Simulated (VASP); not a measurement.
# TaSiO4 (F-43m) in VASP: notebook

The runs below take TaSiO4 through single point, relaxation of cell and atoms, with PBE.

Program: VASP 6.6.1. These are calculated values, not measurements. Logs are shortened: lines on timing, memory, paths and dates and some standing lists are left out, and cuts for length are marked.

## Step 1: The cell of the first run

It takes space group F-43m (No. 216, cubic). Conventional cell: a = 6.218 Å, b = 6.218 Å, c = 6.218 Å, α = 90.00°, β = 90.00°, γ = 90.00°. Within 3.4 Å of Ta (site symmetry -43m) lie 12 O at 2.58 Å and 4 Si at 2.69 Å. Within 3.4 Å of Si (site symmetry -43m) lie 12 O at 2.58 Å and 4 Ta at 2.69 Å. Within 2.9 Å of O (site symmetry 3m) lie 6 O at 2.18 to 2.22 Å and 3 Ta at 2.58 Å and 3 Si at 2.58 Å.

The cell was built from a structure type or drawn by symmetry, and may not be a known phase.

## Step 2: Single point, PBE, collinear spin

Input file INCAR:

```
SYSTEM = TaSiO4
PREC     = Accurate       ! precision mode
ENCUT    = 600            ! plane-wave cutoff, eV
EDIFF    = 1E-6           ! SCF threshold, eV
ISMEAR   = 0              ! smearing method
SIGMA    = 0.1            ! smearing width, eV
LREAL    = .False.        ! projectors in reciprocal space
LASPH    = .True.         ! aspherical terms in the spheres
NELM     = 200            ! most SCF steps
ALGO     = Normal         ! electronic algorithm
ISIF     = 2              ! what is computed and relaxed
LWAVE    = .False.        ! write WAVECAR
LCHARG   = .False.        ! write CHGCAR
ISPIN    = 2              ! spin polarisation
MAGMOM   = 1 0 0 0 0 0    ! initial moments
LORBIT   = 11             ! projections on sites
LMAXMIX  = 4              ! l up to which the mixer works
GGA      = PE             ! functional
NBANDS   = 32             ! bands
GGA_COMPAT= .False.
```

Input file KPOINTS:

```
Automatic mesh
0
Gamma
  6 6 6
  0 0 0
```

Input file POSCAR:

```
TaSiO4
1.0
    0.0000000000      3.1088989894      3.1088989894
    3.1088989894      0.0000000000      3.1088989894
    3.1088989894      3.1088989894      0.0000000000
Ta Si O
1 1 4
Direct
    0.2500000000      0.2500000000      0.2500000000
    0.0000000000      0.0000000000      0.0000000000
    0.1289240359      0.6236919880      0.6236919880
    0.6236919880      0.6236919880      0.6236919880
    0.6236919880      0.1289240359      0.6236919880
    0.6236919880      0.6236919880      0.1289240359
```

Potentials or basis: VASP PAW PBE potentials, release 64 (Ta_pv, Si, O).

Launch:

```sh
$ cat potpaw_PBE.64/Ta_pv/POTCAR potpaw_PBE.64/Si/POTCAR potpaw_PBE.64/O/POTCAR > POTCAR
$ mpirun -np 1 vasp_std > vasp.out
```

OUTCAR:

```text
SYSTEM = TaSiO4
   PREC = Accurate
   ENCUT = 600
   EDIFF = 1E-6
   ISMEAR = 0
   LREAL = .False.
   LASPH = .True.
   NELM = 200
   ISIF = 2
   ISPIN = 2
   LORBIT = 11
   GGA = PE

 ion  position               nearest neighbor table
   1  0.250  0.250  0.250-   3 2.58   5 2.58   6 2.58   4 2.58   4 2.58   4 2.58   3 2.58   3 2.58
                             6 2.58   5 2.58   5 2.58   6 2.58   2 2.69   2 2.69   2 2.69   2 2.69
   2  0.000  0.000  0.000-   1 2.69   1 2.69   1 2.69   1 2.69
   3  0.129  0.624  0.624-   1 2.58   1 2.58   1 2.58
   4  0.624  0.624  0.624-   1 2.58   1 2.58   1 2.58
   5  0.624  0.129  0.624-   1 2.58   1 2.58   1 2.58
   6  0.624  0.624  0.129-   1 2.58   1 2.58   1 2.58

  LATTYP: Found a face centered cubic cell.
 ALAT       =     6.2177979788

  Lattice vectors:

 A1 = (   0.0000000000,   3.1088989894,   3.1088989894)
 A2 = (   3.1088989894,   0.0000000000,   3.1088989894)
 A3 = (   3.1088989894,   3.1088989894,   0.0000000000)

Analysis of symmetry for initial positions (statically):
=====================================================================
 Subroutine PRICEL returns:
 Original cell was already a primitive cell.

 Routine SETGRP: Setting up the symmetry group for a
 face centered cubic supercell.

 Subroutine GETGRP returns: Found 24 space group operations
 (whereof 24 operations were pure point group operations)
 out of a pool of 48 trial point group operations.

The static configuration has the point symmetry T_d .

Analysis of symmetry for dynamics (positions and initial velocities):
=====================================================================
 Subroutine PRICEL returns:
 Original cell was already a primitive cell.

 Routine SETGRP: Setting up the symmetry group for a
 face centered cubic supercell.

 Subroutine GETGRP returns: Found 24 space group operations
 (whereof 24 operations were pure point group operations)
 out of a pool of 48 trial point group operations.

The dynamic configuration has the point symmetry T_d .

Analysis of structural, dynamic, and magnetic symmetry:
=====================================================================
 Subroutine PRICEL returns:
 Original cell was already a primitive cell.

 Routine SETGRP: Setting up the symmetry group for a
 face centered cubic supercell.

 Subroutine GETGRP returns: Found 24 space group operations
 (whereof 24 operations were pure point group operations)
 out of a pool of 48 trial point group operations.

The overall configuration has the point symmetry T_d .

 Subroutine INISYM returns: Found 24 space group operations
 (whereof 24 operations are pure point group operations),
 and found     1 'primitive' translations

----------------------------------------------------------------------------------------

                                     Primitive cell

  volume of cell :      60.0966

  direct lattice vectors                    reciprocal lattice vectors
     0.000000000  3.108898989  3.108898989    -0.160828641  0.160828641  0.160828641
     3.108898989  0.000000000  3.108898989     0.160828641 -0.160828641  0.160828641
     3.108898989  3.108898989  0.000000000     0.160828641  0.160828641 -0.160828641

  length of vectors
     4.396647115  4.396647115  4.396647115     0.278563378  0.278563378  0.278563378

  position of ions in fractional coordinates (direct lattice)
     0.250000000  0.250000000  0.250000000
     0.000000000  0.000000000  0.000000000
     0.128924036  0.623691988  0.623691988
     0.623691988  0.623691988  0.623691988
     0.623691988  0.128924036  0.623691988
     0.623691988  0.623691988  0.128924036

  ion indices of the primitive-cell ions
   primitive index   ion index
                 1           1
                 2           2
                 3           3
                 4           4
                 5           5
                 6           6

----------------------------------------------------------------------------------------
[... 30 lines left out ...]
  0.500000  0.000000  0.000000      4.000000
  0.166667  0.166667  0.000000      6.000000
  0.333333  0.166667  0.000000     24.000000
[... 8 lines left out ...]
 -0.333333  0.333333  0.166667     24.000000
 -0.333333  0.500000  0.166667     12.000000
   k-points           NKPTS =     16   k-points in BZ     NKDIM =     16   number of bands    NBANDS=     32
   number of dos      NEDOS =    301   number of ions     NIONS =      6
   total plane-waves  NPLWV =  46656
   dimension x,y,z NGX =    36 NGY =   36 NGZ =   36
   dimension x,y,z NGXF=    72 NGYF=   72 NGZF=   72
   ions per type =               1   1   4
   NGX,Y,Z   is equivalent  to a cutoff of  13.61, 13.61, 13.61 a.u.
   NGXF,Y,Z  is equivalent  to a cutoff of  27.22, 27.22, 27.22 a.u.
 SYSTEM =  TaSiO4
   PREC   = accura    normal or accurate (medium, high low for compatibility)
   ISTART =      0    job   : 0-new  1-cont  2-samecut
   ICHARG =      2    charge: 1-file 2-atom 10-const
   ISPIN  =      2    spin polarized calculation?
   LNONCOLLINEAR =      F non collinear calculations
   LSORBIT =      F    spin-orbit coupling
   LASPH  =      T    aspherical Exc in radial PAW
   ENCUT  =  600.0 eV  44.10 Ry    6.64 a.u.   8.78  8.78  8.78*2*pi/ulx,y,z
   NELM   =    200;   NELMIN=  2; NELMDL= -5     # of ELM steps
   EDIFF  = 0.1E-05   stopping-criterion for ELM
   LREAL  =      F    real-space projection
   EDIFFG = 0.1E-04   stopping-criterion for IOM
   NSW    =      0    number of steps for IOM
   IBRION =     -1    ionic relax: 0-MD 1-quasi-New 2-CG
   NFREE  =      0    steps in history (QN), initial steepest desc. (CG)
   ISIF   =      2    stress and relaxation
   ISYM   =      2    0-nonsym 1-usesym 2-fastsym
   POTIM  = 0.5000    time-step for ionic-motion
   TEBEG  =    0.0;   TEEND  =   0.0 temperature during run
   PSTRESS=    0.0 pullay stress
   NELECT =      39.0000    total number of electrons
   NUPDOWN=      -1.0000    fix difference up-down
   EMIN   =  10.00;   EMAX   =-10.00  energy-range for DOS
   EFERMI =   0.00;   METHOD = LEGACY
   ISMEAR =     0;   SIGMA  =   0.10  broadening in eV -4-tet -1-fermi 0-gaus
   EFERMI_NEDOS =   21; number of points for ismear=-14 and -15
   IALGO  =     38    algorithm
   IMIX   =      4    mixing-type and parameters
     AMIX     =   0.40;   BMIX     =  1.00
     AMIX_MAG =   1.60;   BMIX_MAG =  1.00
  volume/ion in A,a.u.               =      10.02        67.59
  Fermi-wavevector in a.u.,A,eV,Ry     =   1.417359  2.678419 27.332819  2.008906
  Thomas-Fermi vector in A             =   2.538597
   LORBIT       =     11    0 simple, 1 ext, 2 COOP (PROOUT), +10 PAW based schemes
   GGA     = PE    functional components
   LHFCALC =     F    Hartree Fock is set to
   AEXX    =    0.0000 exact exchange contribution
   IVDW    =     0    specifies the selected vdW correction
   LEPSILON=     F    determine dielectric tensor
   LRPA    =     F    only Hartree local field effects (RPA)
 spin polarized calculation
 Gauss-broadening in eV      SIGMA  =   0.10
  energy-cutoff  :      600.00
  volume of cell :       60.10
 maximum number of plane-waves:      2044
   NGX = 17   NGY = 17   NGZ = 17

 number of electron      39.0000000 magnetization      -0.0004357

 number of electron      39.0000000 magnetization       0.0002390

 Free energy of the ion-electron system (eV)
  ---------------------------------------------------
  ext. energy  EPLUGINS =         0.00000000
  ---------------------------------------------------
  free energy    TOTEN  =       -32.81417484 eV

  energy without entropy =      -32.78554323  energy(sigma->0) =      -32.79985904

 E-fermi :   6.4616     XC(G=0): -12.3141

 val. band max:        6.4599546774   @ k =   0.5000   0.3333   0.1667
 cond. band min:       6.5428888779   @ k =   0.3333   0.1667   0.0000
 fundamental gap:      0.0829342005
 Fermi energy:         6.4616015655

 spin component 1

 k-point     1 :       0.0000    0.0000    0.0000
  band No.  band energies     occupation
      1     -29.2722      1.00000
      2     -29.2722      1.00000
      3     -29.2722      1.00000
      4     -14.4904      1.00000
      5     -10.4885      1.00000
      6     -10.4885      1.00000
[... 533 lines left out ...]
     30      16.6699      0.00000
     31      18.5831      0.00000
 Fermi energy:         6.4616015655

 spin component 2

 k-point     1 :       0.0000    0.0000    0.0000
  band No.  band energies     occupation
      1     -29.2721      1.00000
      2     -29.2721      1.00000
      3     -29.2721      1.00000
      4     -14.4904      1.00000
      5     -10.4884      1.00000
      6     -10.4884      1.00000
[... 533 lines left out ...]
     30      16.6699      0.00000
     31      18.5831      0.00000
 [bands above 31 left out]

------------------------ aborting loop because EDIFF is reached ----------------------------------------

  FORCE on cell =-STRESS in cart. coord.  units (eV):
  Direction    XX          YY          ZZ          XY          YZ          ZX
  --------------------------------------------------------------------------------------
  -------------------------------------------------------------------------------------
  Total       -0.0788086     -0.0788086     -0.0788086     -0.0000000      0.0000000      0.0000000
  in kB       -2.1010394     -2.1010394     -2.1010394     -0.0000000      0.0000000      0.0000000
  external PRESSURE =      -2.1010394 kB  Pullay stress =       0.0000000 kB

 VOLUME and BASIS-vectors are now :
 -----------------------------------------------------------------------------
  energy-cutoff  :      600.00
  volume of cell :       60.10
      direct lattice vectors                 reciprocal lattice vectors
     0.000000000  3.108898989  3.108898989    -0.160828641  0.160828641  0.160828641
     3.108898989  0.000000000  3.108898989     0.160828641 -0.160828641  0.160828641
     3.108898989  3.108898989  0.000000000     0.160828641  0.160828641 -0.160828641

 POSITION                                       TOTAL-FORCE (eV/Angst)
 -----------------------------------------------------------------------------------
      1.55445      1.55445      1.55445         0.000000     -0.000000     -0.000000
      0.00000      0.00000      0.00000         0.000000      0.000000      0.000000
      3.87799      2.33981      2.33981        -0.000753      0.000753      0.000753
      3.87799      3.87799      3.87799        -0.000753     -0.000753     -0.000753
      2.33981      3.87799      2.33981         0.000753     -0.000753      0.000753
      2.33981      2.33981      3.87799         0.000753      0.000753     -0.000753
 -----------------------------------------------------------------------------------
    total drift:                                0.000001      0.000001      0.000001

  FREE ENERGIE OF THE ION-ELECTRON SYSTEM (eV)
  ---------------------------------------------------
  free  energy   TOTEN  =       -32.8141748440 eV

  energy  without entropy=      -32.7855432297  energy(sigma->0) =      -32.79985904

 total charge

# of ion       s       p       d       tot
------------------------------------------
    1        0.241   6.095   2.101   8.437
    2        0.913   0.617   0.000   1.530
    3        1.635   3.137   0.000   4.772
    4        1.635   3.137   0.000   4.772
    5        1.635   3.137   0.000   4.772
    6        1.635   3.137   0.000   4.772
--------------------------------------------------
tot          7.693  19.261   2.101  29.055

 magnetization (x)

# of ion       s       p       d       tot
------------------------------------------
    1        0.000   0.000   0.000   0.000
    2        0.000   0.000   0.000   0.000
    3        0.000   0.000   0.000   0.000
    4        0.000   0.000   0.000   0.000
    5        0.000   0.000   0.000   0.000
    6        0.000   0.000   0.000   0.000
--------------------------------------------------
tot          0.000   0.000   0.000   0.000
```

It took 4.4 min on 1 thread of AMD EPYC 7R13, shared host; peak memory 0.24 GiB.

What came out:

- Free energy: -32.8142 eV
- Pressure: -0.2 GPa
- Net moment: 0.00 μB per cell
- Valence electrons inside the program's atomic spheres: Ta 8.44; Si 1.53; O 4.77

Levels at points of the mesh, in eV from the Fermi level:
Spin up:
```tsv
k point	band 16	band 17	band 18	band 19	band 20	band 21	band 22	band 23	band 24	band 25
(0.00, 0.00, 0.00)	-0.52	-0.52	-0.50	-0.50	-0.50	0.93	0.93	0.93	3.22	3.22
(0.50, 0.00, 0.00)	-3.11	-2.35	-0.46	0.36	0.36	0.84	0.84	0.84	2.44	2.44
(0.50, 0.50, 0.00)	-2.95	-2.95	-1.21	-0.38	-0.38	0.34	0.43	0.43	2.58	3.07
```
Spin down:
```
           k point  band 18  band 19  band 20  band 21  band 22  band 23
(0.00, 0.00, 0.00)    -0.50    -0.50    -0.50     0.93     0.93     0.93
(0.50, 0.00, 0.00)    -0.46     0.36     0.36     0.84     0.84     0.84
(0.50, 0.50, 0.00)    -1.21    -0.38    -0.38     0.34     0.43     0.43
```

Caveat: spin-orbit coupling is left out, which moves the levels of the heavy elements.

## Step 3: Single point, PBE, collinear spin

This run uses another cell than the first one, of 10.58 Å³/atom.

Input file INCAR:

```
SYSTEM = TaSiO4
ALGO     = Normal         ! electronic algorithm
EDIFF    = 1E-6           ! SCF threshold, eV
ENCUT    = 600            ! plane-wave cutoff, eV
GGA      = PE             ! functional
GGA_COMPAT= .False.      
ISIF     = 2              ! what is computed and relaxed
ISMEAR   = 0              ! smearing method
ISPIN    = 2              ! spin polarisation
LASPH    = .True.         ! aspherical terms in the spheres
LCHARG   = .False.        ! write CHGCAR
LMAXMIX  = 4              ! l up to which the mixer works
LORBIT   = 11             ! projections on sites
LREAL    = .False.        ! projectors in reciprocal space
LWAVE    = .False.        ! write WAVECAR
MAGMOM   = 1 0 0 0 0 0    ! initial moments
NBANDS   = 32             ! bands
NELM     = 200            ! most SCF steps
PREC     = Accurate       ! precision mode
SIGMA    = 0.1            ! smearing width, eV
```

Input file KPOINTS:

```
k-points
0
Gamma
  6 6 6
  0 0 0
```

Input file POSCAR:

```
TaSiO4
1.0
    0.0000000000      3.1664547400      3.1664547400
    3.1664547400      0.0000000000      3.1664547400
    3.1664547400      3.1664547400      0.0000000000
Ta Si O
1 1 4
Direct
    0.7500000000      0.7500000000      0.7500000000
    0.0000000000      0.0000000000      0.0000000000
    0.3741004100      0.8776987800      0.3741004100
    0.3741004100      0.3741004100      0.8776987800
    0.3741004100      0.3741004100      0.3741004100
    0.8776987800      0.3741004100      0.3741004100
```

Potentials or basis: VASP PAW PBE potentials, release 64 (Ta_pv, Si, O).

Launch:

```sh
$ cat potpaw_PBE.64/Ta_pv/POTCAR potpaw_PBE.64/Si/POTCAR potpaw_PBE.64/O/POTCAR > POTCAR
$ mpirun -np 1 vasp_std > vasp.out
```

It took 4.2 min on 1 thread of AMD EPYC 7R13, shared host; peak memory 0.25 GiB.

It converged, with:

```
Free energy                                           : -32.6895 eV
Pressure                                              : -9.1 GPa
Largest force                                         : 0.531 eV/Å
Net moment                                            : 0.00 μB per cell
Valence electrons inside the program's atomic spheres : Ta 8.37; Si 1.50; O 4.75
```

Forces in eV/Å, atoms in the order of the input:
```
Ta   0.000  0.000  0.000
Si   0.000  0.000  0.000
O   -0.307  0.307 -0.307
O   -0.307 -0.307  0.307
O    0.307  0.307  0.307
O    0.307 -0.307 -0.307
```

Levels at points of the mesh, in eV from the Fermi level:
Spin up:
```csv
k point,band 16,band 17,band 18,band 19,band 20,band 21,band 22,band 23,band 24,band 25
"(0.00, 0.00, 0.00)",-0.49,-0.49,-0.48,-0.48,-0.48,0.82,0.82,0.82,2.98,2.98
"(0.50, 0.00, 0.00)",-3.01,-2.24,-0.44,0.32,0.32,0.74,0.77,0.77,2.27,2.27
"(0.50, 0.50, 0.00)",-2.70,-2.70,-1.18,-0.38,-0.38,0.26,0.40,0.40,2.35,2.82
```
Spin down:
```tsv
k point	band 18	band 19	band 20	band 21	band 22	band 23
(0.00, 0.00, 0.00)	-0.48	-0.48	-0.48	0.82	0.82	0.82
(0.50, 0.00, 0.00)	-0.44	0.32	0.32	0.74	0.77	0.77
(0.50, 0.50, 0.00)	-1.18	-0.38	-0.38	0.26	0.40	0.40
```

Caveat: the cell stands under tension; spin-orbit coupling is left out, which moves the levels of the heavy elements.

## Step 4: Single point, PBE

Input file INCAR:

```
PREC     = Accurate       # precision mode
ENCUT    = 600            # plane-wave cutoff, eV
EDIFF    = 1E-6           # SCF threshold, eV
ISMEAR   = 0              # smearing method
SIGMA    = 0.2            # smearing width, eV
LREAL    = False          # projectors in reciprocal space
LASPH    = True           # aspherical terms in the spheres
NELM     = 120            # most SCF steps
ALGO     = Normal         # electronic algorithm
ISIF     = 2              # what is computed and relaxed
LWAVE    = False          # write WAVECAR
LCHARG   = True           # write CHGCAR
GGA      = PE             # functional
LELF     = True           # ELF
LVHAR    = True         
NBANDS   = 51             # bands
GGA_COMPAT= False
```

Input file KPOINTS:

```
regular mesh
0
Gamma
  6 6 6
```

Input file POSCAR:

```
TaSiO4
1.0
    0.0000000000      3.1088989894      3.1088989894
    3.1088989894      3.1088989894      0.0000000000
   -3.1088989894      6.2177979788     -3.1088989894
Ta Si O
2 2 8
Direct
    0.3750000000      0.3750000000      0.8750000000
    0.8750000000      0.8750000000      0.3750000000
    0.0000000000      0.0000000000      1.0000000000
    0.5000000000      0.5000000000      0.5000000000
    0.4407700299      0.9355379820      0.6881540060
    0.9407700299      0.4355379820      0.1881540060
    0.9355379820      0.9355379820      0.6881540060
    0.4355379820      0.4355379820      0.1881540060
    0.6881540060      0.6881540060      0.9355379820
    0.1881540060      0.1881540060      0.4355379820
    0.9355379820      0.4407700299      0.6881540060
    0.4355379820      0.9407700299      0.1881540060
```

Launch:

```sh
$ cat potpaw_PBE.64/Ta_pv/POTCAR potpaw_PBE.64/Si/POTCAR potpaw_PBE.64/O/POTCAR > POTCAR
$ mpirun -np 1 vasp_std > vasp.out
```

Run time: 11 min. Hardware: 1 thread of AMD EPYC 7R13, shared host; peak memory 0.36 GiB.

Results (log left out):

| Property | Result |
| --- | --- |
| Free energy | -65.7146 eV |
| Pressure | 0.0 GPa |
| Largest force | 0.014 eV/Å |
| Band gap on the k mesh | zero (bands 39 and 40 overlap by 0.58 eV) |

Forces on the atoms (eV/Å):
```
Ta  -0.008  0.008 -0.008
Ta  -0.008  0.008 -0.008
Si   0.004 -0.004  0.004
Si   0.004 -0.004  0.004
O    0.004 -0.004 -0.004
O    0.004 -0.004 -0.004
O    0.004  0.004  0.004
O    0.004  0.004  0.004
O    0.000  0.000  0.000
O    0.000  0.000  0.000
O   -0.004 -0.004  0.004
O   -0.004 -0.004  0.004
```

Levels at points of the mesh, in eV from the Fermi level:
```tsv
k point	band 36	band 37	band 38	band 39	band 40	band 41	band 42	band 43
(0.00, 0.00, 0.00)	-0.50	-0.50	-0.46	0.36	0.36	0.82	0.82	0.82
(0.50, 0.00, 0.00)	-1.27	-0.22	-0.22	0.16	0.16	0.26	0.26	0.46
(0.50, 0.50, 0.00)	-0.46	-0.40	-0.40	0.32	0.36	0.36	0.42	0.43
(0.00, 0.00, 0.50)	-0.48	-0.22	-0.22	0.10	0.10	0.10	0.10	0.73
```

Caveat: spin-orbit coupling is left out, which moves the levels of the heavy elements.

(Continued in part 2 of 2.)
